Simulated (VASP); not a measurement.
# MgS (F-43m) in VASP: settings compared

Aim: see how the results for MgS move with the level of theory and the settings. Levels: PBE, r2SCAN. Tasks: single point.

Everything below comes from runs of VASP 6.6.1. Logs are shortened: lines on timing, memory, paths and dates and some standing lists are left out, and cuts for length are marked.

**1. The cell of the first run**

The structure is cubic, space group F-43m (No. 216). Conventional cell: a = 5.532 Å, b = 5.532 Å, c = 5.532 Å, α = 90.00°, β = 90.00°, γ = 90.00°. Within 3.2 Å of Mg (site symmetry -43m) lie 4 S at 2.40 Å. S (site symmetry -43m) has 4 Mg at 2.40 Å within 3.2 Å.

**2. Single point, PBE (strain -2.3%)**

INCAR

```
ALGO = Normal
EDIFF = 1E-6
ENCUT = 520
GGA = PE
ISIF = 2
ISMEAR = -1
LASPH = True
LCHARG = False
LREAL = False
LWAVE = False
NBANDS = 11
NELM = 60
PREC = Accurate
SIGMA = 0.02
```

KPOINTS

```
k-points
0
Gamma
  8 8 8
```

POSCAR

```
MgS
1.0
    0.0000000000      2.7660497593      2.7660497593
    2.7660497593      0.0000000000      2.7660497593
    2.7660497593      2.7660497593      0.0000000000
Mg S
1 1
Direct
    0.0000000000      0.0000000000      0.0000000000
    0.2500000000      0.2500000000      0.2500000000
```

Potentials or basis: VASP PAW PBE potentials, release 64 (Mg, S).

Run with:

```
> cat potpaw_PBE.64/Mg/POTCAR potpaw_PBE.64/S/POTCAR > POTCAR
> mpirun -np 1 vasp_std > vasp.out
```

OUTCAR:

```text
EDIFF = 1E-6
   ENCUT = 520
   GGA = PE
   ISIF = 2
   ISMEAR = -1
   LASPH = True
   LREAL = False
   NELM = 60
   PREC = Accurate

 ion  position               nearest neighbor table
   1  0.000  0.000  0.000-   2 2.40   2 2.40   2 2.40   2 2.40
   2  0.250  0.250  0.250-   1 2.40   1 2.40   1 2.40   1 2.40

  LATTYP: Found a face centered cubic cell.
 ALAT       =     5.5320995186

  Lattice vectors:

 A1 = (   0.0000000000,   2.7660497593,   2.7660497593)
 A2 = (   2.7660497593,   0.0000000000,   2.7660497593)
 A3 = (   2.7660497593,   2.7660497593,   0.0000000000)

Analysis of symmetry for initial positions (statically):
=====================================================================
 Subroutine PRICEL returns:
 Original cell was already a primitive cell.

 Routine SETGRP: Setting up the symmetry group for a
 face centered cubic supercell.

 Subroutine GETGRP returns: Found 24 space group operations
 (whereof 24 operations were pure point group operations)
 out of a pool of 48 trial point group operations.

The static configuration has the point symmetry T_d .

Analysis of symmetry for dynamics (positions and initial velocities):
=====================================================================
 Subroutine PRICEL returns:
 Original cell was already a primitive cell.

 Routine SETGRP: Setting up the symmetry group for a
 face centered cubic supercell.

 Subroutine GETGRP returns: Found 24 space group operations
 (whereof 24 operations were pure point group operations)
 out of a pool of 48 trial point group operations.

The dynamic configuration has the point symmetry T_d .

 Subroutine INISYM returns: Found 24 space group operations
 (whereof 24 operations are pure point group operations),
 and found     1 'primitive' translations

----------------------------------------------------------------------------------------

                                     Primitive cell

  volume of cell :      42.3263

  direct lattice vectors                    reciprocal lattice vectors
     0.000000000  2.766049759  2.766049759    -0.180763198  0.180763198  0.180763198
     2.766049759  0.000000000  2.766049759     0.180763198 -0.180763198  0.180763198
     2.766049759  2.766049759  0.000000000     0.180763198  0.180763198 -0.180763198

  length of vectors
     3.911785084  3.911785084  3.911785084     0.313091043  0.313091043  0.313091043

  position of ions in fractional coordinates (direct lattice)
     0.000000000  0.000000000  0.000000000
     0.250000000  0.250000000  0.250000000

  ion indices of the primitive-cell ions
   primitive index   ion index
                 1           1
                 2           2

----------------------------------------------------------------------------------------

 KPOINTS: k-points

Automatic generation of k-mesh.
 Grid dimensions read from file:
 generate k-points for:    8    8    8

 Generating k-lattice:

  Cartesian coordinates                     Fractional coordinates (reciprocal lattice)
    -0.022595400  0.022595400  0.022595400     0.125000000  0.000000000  0.000000000
     0.022595400 -0.022595400  0.022595400     0.000000000  0.125000000  0.000000000
     0.022595400  0.022595400 -0.022595400     0.000000000  0.000000000  0.125000000

  Length of vectors
     0.039136380  0.039136380  0.039136380

  Shift w.r.t. Gamma in fractional coordinates (k-lattice)
     0.000000000  0.000000000  0.000000000

 Subroutine IBZKPT returns following result:
 ===========================================

 Found     29 irreducible k-points:

 Following reciprocal coordinates:
            Coordinates               Weight
  0.000000  0.000000  0.000000      1.000000
  0.125000  0.000000  0.000000      8.000000
  0.250000  0.000000  0.000000      8.000000
  0.375000  0.000000  0.000000      8.000000
  0.500000  0.000000  0.000000      4.000000
  0.125000  0.125000  0.000000      6.000000
[... 16 lines left out ...]
  0.500000  0.250000  0.125000     48.000000
 -0.375000  0.250000  0.125000     24.000000
 [... further k-points ...]
   k-points           NKPTS =     29   k-points in BZ     NKDIM =     29   number of bands    NBANDS=     11
   number of dos      NEDOS =    301   number of ions     NIONS =      2
   total plane-waves  NPLWV =  27000
   dimension x,y,z NGX =    30 NGY =   30 NGZ =   30
   dimension x,y,z NGXF=    60 NGYF=   60 NGZF=   60
   ions per type =               1   1
   NGX,Y,Z   is equivalent  to a cutoff of  12.75, 12.75, 12.75 a.u.
   NGXF,Y,Z  is equivalent  to a cutoff of  25.50, 25.50, 25.50 a.u.
 SYSTEM =  unknown system
   PREC   = accura    normal or accurate (medium, high low for compatibility)
   ISTART =      0    job   : 0-new  1-cont  2-samecut
   ICHARG =      2    charge: 1-file 2-atom 10-const
   ISPIN  =      1    spin polarized calculation?
   LNONCOLLINEAR =      F non collinear calculations
   LSORBIT =      F    spin-orbit coupling
   LASPH  =      T    aspherical Exc in radial PAW
   ENCUT  =  520.0 eV  38.22 Ry    6.18 a.u.   7.27  7.27  7.27*2*pi/ulx,y,z
   NELM   =     60;   NELMIN=  2; NELMDL= -5     # of ELM steps
   EDIFF  = 0.1E-05   stopping-criterion for ELM
   LREAL  =      F    real-space projection
   EDIFFG = 0.1E-04   stopping-criterion for IOM
   NSW    =      0    number of steps for IOM
   IBRION =     -1    ionic relax: 0-MD 1-quasi-New 2-CG
   NFREE  =      0    steps in history (QN), initial steepest desc. (CG)
   ISIF   =      2    stress and relaxation
   ISYM   =      2    0-nonsym 1-usesym 2-fastsym
   POTIM  = 0.5000    time-step for ionic-motion
   TEBEG  =    0.0;   TEEND  =   0.0 temperature during run
   PSTRESS=    0.0 pullay stress
   NELECT =       8.0000    total number of electrons
   NUPDOWN=      -1.0000    fix difference up-down
   EMIN   =  10.00;   EMAX   =-10.00  energy-range for DOS
   EFERMI =   0.00;   METHOD = LEGACY
   ISMEAR =    -1;   SIGMA  =   0.02  broadening in eV -4-tet -1-fermi 0-gaus
   EFERMI_NEDOS =   21; number of points for ismear=-14 and -15
   IALGO  =     38    algorithm
   IMIX   =      4    mixing-type and parameters
     AMIX     =   0.40;   BMIX     =  1.00
     AMIX_MAG =   1.60;   BMIX_MAG =  1.00
  volume/ion in A,a.u.               =      21.16       142.82
  Fermi-wavevector in a.u.,A,eV,Ry     =   0.939510  1.775417 12.009583  0.882679
  Thomas-Fermi vector in A             =   2.066829
   LORBIT       =      0    0 simple, 1 ext, 2 COOP (PROOUT), +10 PAW based schemes
   GGA     = PE    functional components
   LHFCALC =     F    Hartree Fock is set to
   AEXX    =    0.0000 exact exchange contribution
   IVDW    =     0    specifies the selected vdW correction
   LEPSILON=     F    determine dielectric tensor
   LRPA    =     F    only Hartree local field effects (RPA)
 non-spin polarized calculation
  energy-cutoff  :      520.00
  volume of cell :       42.33
 maximum number of plane-waves:      1158
 NGX is ok and might be reduce to    30

 number of electron       7.9999999 magnetization

 Free energy of the ion-electron system (eV)
  ---------------------------------------------------
  ext. energy  EPLUGINS =         0.00000000
  ---------------------------------------------------
  free energy    TOTEN  =        -8.40971330 eV

  energy without entropy =       -8.40971330  energy(sigma->0) =       -8.40971330

 E-fermi :   1.9647     XC(G=0):  -8.6607

 val. band max:        1.5135920169   @ k =   0.0000   0.0000   0.0000
 cond. band min:       5.3279080416   @ k =   0.0000   0.0000   0.0000
 fundamental gap:      3.8143160247
 Fermi energy:         1.9647325360

 k-point     1 :       0.0000    0.0000    0.0000
  band No.  band energies     occupation
      1      -9.9950      2.00000
      2       1.5136      2.00000
      3       1.5136      2.00000
      4       1.5136      2.00000
      5       5.3279      0.00000
      6       9.6407      0.00000
      7       9.6407      0.00000
      8       9.6407      0.00000
      9      12.4868      0.00000
     10      12.4868      0.00000
     11      15.8217      0.00000

 k-point     2 :       0.1250    0.0000    0.0000
  band No.  band energies     occupation
      1      -9.8953      2.00000
      2       0.7964      2.00000
      3       1.4567      2.00000
      4       1.4567      2.00000
      5       6.0011      0.00000
      6       9.4748      0.00000
      7       9.8298      0.00000
      8       9.8298      0.00000
      9      12.0173      0.00000
     10      12.0173      0.00000
     11      14.9924      0.00000

 k-point     3 :       0.2500    0.0000    0.0000
  band No.  band energies     occupation
      1      -9.6351      2.00000
      2      -0.4600      2.00000
      3       1.3285      2.00000
      4       1.3285      2.00000
      5       6.8228      0.00000
      6       9.6016      0.00000
      7       9.8370      0.00000
      8       9.8370      0.00000
      9      12.1106      0.00000
     10      12.1106      0.00000
     11      14.1202      0.00000

 k-point     4 :       0.3750    0.0000    0.0000
  band No.  band energies     occupation
      1      -9.3400      2.00000
      2      -1.4686      2.00000
      3       1.2115      2.00000
      4       1.2115      2.00000
      5       6.9301      0.00000
      6       9.4314      0.00000
      7       9.4314      0.00000
      8      10.2286      0.00000
      9      13.4941      0.00000
     10      13.4941      0.00000
     11      14.2079      0.00000

 k-point     5 :       0.5000    0.0000    0.0000
  band No.  band energies     occupation
      1      -9.2045      2.00000
      2      -1.8555      2.00000
      3       1.1659      2.00000
      4       1.1659      2.00000
      5       6.8803      0.00000
      6       9.2458      0.00000
      7       9.2458      0.00000
      8      10.4532      0.00000
      9      14.9524      0.00000
     10      14.9524      0.00000
     11      14.9552      0.00000
[... 211 lines left out ...]
 k-point    21 :       0.5000    0.5000    0.0000
  band No.  band energies     occupation
      1      -8.9479      2.00000
      2      -1.4974      2.00000
      3       0.3995      2.00000
      4       0.3995      2.00000
      5       5.3321      0.00000
      6       7.2493      0.00000
      7      13.3656      0.00000
      8      14.3828      0.00000
      9      14.3828      0.00000
     10      15.7264      0.00000
     11      15.7293      0.00000

 k-point    22 :       0.3750    0.2500    0.1250
  band No.  band energies     occupation
      1      -9.4326      2.00000
      2      -0.6742      2.00000
      3       0.5981      2.00000
      4       1.1090      2.00000
      5       7.4669      0.00000
      6       8.7232      0.00000
      7       9.2421      0.00000
      8      10.9916      0.00000
      9      11.4678      0.00000
     10      14.2115      0.00000
     11      16.3537      0.00000

 k-point    23 :       0.5000    0.2500    0.1250
  band No.  band energies     occupation
      1      -9.1863      2.00000
      2      -1.2287      2.00000
      3       0.2245      2.00000
      4       0.9175      2.00000
      5       7.6252      0.00000
      6       8.5274      0.00000
      7       9.6837      0.00000
      8      10.7981      0.00000
      9      12.7003      0.00000
     10      15.5062      0.00000
     11      15.9389      0.00000

 k-point    24 :      -0.3750    0.2500    0.1250
  band No.  band energies     occupation
      1      -9.0758      2.00000
      2      -1.4718      2.00000
      3       0.1159      2.00000
      4       0.8143      2.00000
      5       7.6561      0.00000
      6       8.2504      0.00000
      7      10.5485      0.00000
      8      10.6332      0.00000
      9      13.2922      0.00000
     10      14.7326      0.00000
     11      16.1739      0.00000

 [... further k-points ...]

------------------------ aborting loop because EDIFF is reached ----------------------------------------

  FORCE on cell =-STRESS in cart. coord.  units (eV):
  Direction    XX          YY          ZZ          XY          YZ          ZX
  --------------------------------------------------------------------------------------
  -------------------------------------------------------------------------------------
  Total        1.5046453      1.5046453      1.5046453      0.0000000     -0.0000000      0.0000000
  in kB       56.9553783     56.9553783     56.9553783      0.0000000     -0.0000000      0.0000000
  external PRESSURE =      56.9553783 kB  Pullay stress =       0.0000000 kB

 VOLUME and BASIS-vectors are now :
 -----------------------------------------------------------------------------
  energy-cutoff  :      520.00
  volume of cell :       42.33
      direct lattice vectors                 reciprocal lattice vectors
     0.000000000  2.766049759  2.766049759    -0.180763198  0.180763198  0.180763198
     2.766049759  0.000000000  2.766049759     0.180763198 -0.180763198  0.180763198
     2.766049759  2.766049759  0.000000000     0.180763198  0.180763198 -0.180763198

 POSITION                                       TOTAL-FORCE (eV/Angst)
 -----------------------------------------------------------------------------------
      0.00000      0.00000      0.00000         0.000000      0.000000      0.000000
      1.38302      1.38302      1.38302        -0.000000     -0.000000     -0.000000
 -----------------------------------------------------------------------------------
    total drift:                               -0.000000     -0.000000     -0.000000

  FREE ENERGIE OF THE ION-ELECTRON SYSTEM (eV)
  ---------------------------------------------------
  free  energy   TOTEN  =        -8.4097133007 eV

  energy  without entropy=       -8.4097133007  energy(sigma->0) =       -8.40971330
```

Wall time 23 s (1 thread of Intel Xeon 8259CL, shared host); peak memory 0.17 GiB.

What came out:

```
Free energy            : -8.4097 eV
Pressure               : 5.7 GPa
Band gap on the k mesh : 3.81 eV
```

Caveat: the cell differs from its parent crystal (strain -2.3%); the cell stands under pressure; the structure was generated, so it needn't be the stable form of MgS. A k mesh can miss the band edges.

**3. Single point, r2SCAN (strain -2.3%)**

POSCAR is that of step 2.

INCAR.step1

```
PREC = Accurate
ENCUT = 520
ISMEAR = 0
SIGMA = 0.01
LREAL = False
LASPH = True
NELM = 100
NBANDS = 11
GGA = PE
ALGO = Normal
EDIFF = 1E-4
LWAVE = True
LCHARG = False
```

INCAR.step2

```
PREC = Accurate
ENCUT = 520
EDIFF = 1E-6
ISMEAR = 0
SIGMA = 0.01
LREAL = False
LASPH = True
NELM = 100
ALGO = Normal
ISIF = 2
LWAVE = False
LCHARG = False
METAGGA = R2SCAN
LMIXTAU = True
NBANDS = 11
ISTART = 1
```

KPOINTS

```
regular mesh
0
Gamma
  8 8 8
```

Potentials or basis: VASP PAW PBE potentials, release 64 (Mg, S).

Run with:

```
> cat potpaw_PBE.64/Mg/POTCAR potpaw_PBE.64/S/POTCAR > POTCAR
> cp INCAR.step1 INCAR
> mpirun -np 1 vasp_std > vasp.out
> cp INCAR.step2 INCAR
> mpirun -np 1 vasp_std > vasp.out
```

OUTCAR:

```text
PREC = Accurate
   ENCUT = 520
   EDIFF = 1E-6
   ISMEAR = 0
   LREAL = False
   LASPH = True
   NELM = 100
   ISIF = 2
   METAGGA = R2SCAN
   ISTART = 1

 ion  position               nearest neighbor table
   1  0.000  0.000  0.000-   2 2.40   2 2.40   2 2.40   2 2.40
   2  0.250  0.250  0.250-   1 2.40   1 2.40   1 2.40   1 2.40

  LATTYP: Found a face centered cubic cell.
 ALAT       =     5.5320995186

  Lattice vectors:

 A1 = (   0.0000000000,   2.7660497593,   2.7660497593)
 A2 = (   2.7660497593,   0.0000000000,   2.7660497593)
 A3 = (   2.7660497593,   2.7660497593,   0.0000000000)

Analysis of symmetry for initial positions (statically):
=====================================================================
 Subroutine PRICEL returns:
 Original cell was already a primitive cell.

 Routine SETGRP: Setting up the symmetry group for a
 face centered cubic supercell.

 Subroutine GETGRP returns: Found 24 space group operations
 (whereof 24 operations were pure point group operations)
 out of a pool of 48 trial point group operations.

The static configuration has the point symmetry T_d .

[... 172 lines left out ...]
      3       1.2166      2.00000
      4       1.2166      2.00000
      5       5.7273      0.00000
      6       9.9903      0.00000
      7       9.9903      0.00000
      8       9.9903      0.00000
      9      12.8161      0.00000
     10      12.8161      0.00000
     11      16.4499      0.00000
[... 309 lines left out ...]
 k-point    24 :      -0.3750    0.2500    0.1250
  band No.  band energies     occupation
      1      -9.8299      2.00000
      2      -1.7862      2.00000
      3      -0.1846      2.00000
      4       0.5098      2.00000
      5       7.8796      0.00000
      6       8.6185      0.00000
      7      10.8791      0.00000
      8      11.0883      0.00000
      9      13.8134      0.00000
     10      15.2739      0.00000
     11      16.7397      0.00000

 [... further k-points ...]

------------------------ aborting loop because EDIFF is reached ----------------------------------------

  FORCE on cell =-STRESS in cart. coord.  units (eV):
  Direction    XX          YY          ZZ          XY          YZ          ZX
  --------------------------------------------------------------------------------------
  -------------------------------------------------------------------------------------
  Total        1.1938862      1.1938862      1.1938862      0.0000000      0.0000000      0.0000000
  in kB       45.1922083     45.1922083     45.1922083      0.0000000      0.0000000      0.0000000
  external PRESSURE =      45.1922083 kB  Pullay stress =       0.0000000 kB

 VOLUME and BASIS-vectors are now :
 -----------------------------------------------------------------------------
  energy-cutoff  :      520.00
  volume of cell :       42.33
      direct lattice vectors                 reciprocal lattice vectors
     0.000000000  2.766049759  2.766049759    -0.180763198  0.180763198  0.180763198
     2.766049759  0.000000000  2.766049759     0.180763198 -0.180763198  0.180763198
     2.766049759  2.766049759  0.000000000     0.180763198  0.180763198 -0.180763198

 POSITION                                       TOTAL-FORCE (eV/Angst)
 -----------------------------------------------------------------------------------
      0.00000      0.00000      0.00000         0.000000     -0.000000     -0.000000
      1.38302      1.38302      1.38302        -0.000000      0.000000      0.000000
 -----------------------------------------------------------------------------------
    total drift:                               -0.000001     -0.000001     -0.000001

  FREE ENERGIE OF THE ION-ELECTRON SYSTEM (eV)
  ---------------------------------------------------
  free  energy   TOTEN  =       -15.4124600894 eV

  energy  without entropy=      -15.4124600894  energy(sigma->0) =      -15.41246009
```

OSZICAR.step1:

```text
N       E                     dE             d eps       ncg     rms          rms(c)
DAV:   1     0.246117418179E+02    0.24612E+02   -0.34733E+03   638   0.577E+02
DAV:   2    -0.710207239964E+01   -0.31714E+02   -0.30167E+02   779   0.100E+02
DAV:   3    -0.890467166496E+01   -0.18026E+01   -0.17985E+01   778   0.265E+01
DAV:   4    -0.891907392579E+01   -0.14402E-01   -0.14401E-01   756   0.279E+00
DAV:   5    -0.891924259647E+01   -0.16867E-03   -0.16867E-03   798   0.303E-01    0.423E+00
DAV:   6    -0.844118641369E+01    0.47806E+00   -0.11364E+00   689   0.407E+00    0.331E+00
DAV:   7    -0.840318044003E+01    0.38006E-01   -0.27845E-01   740   0.219E+00    0.258E+00
DAV:   8    -0.841027708874E+01   -0.70966E-02   -0.21187E-02   698   0.888E-01    0.142E+00
DAV:   9    -0.840952505757E+01    0.75203E-03   -0.22176E-03   713   0.239E-01    0.404E-01
DAV:  10    -0.840970803748E+01   -0.18298E-03   -0.52086E-04   713   0.110E-01    0.848E-02
DAV:  11    -0.840971184712E+01   -0.38096E-05   -0.50429E-05   633   0.295E-02
   1 F= -.84097118E+01 E0= -.84097118E+01  d E =-.459195E-24
```

It took 2.1 min on 1 thread of Intel Xeon 8259CL, shared host; peak memory 0.17 GiB.

Results:

* Free energy: -15.4125 eV
* Pressure: 4.5 GPa
* Band gap on the k mesh: 4.26 eV (least direct gap 4.51 eV)

Caveat: the cell differs from its parent crystal (strain -2.3%); the cell stands under pressure; the structure was generated, so it needn't be the stable form of MgS; the PAW data sets were made with another functional, which shifts forces and pressure a little. A k mesh can miss the band edges.
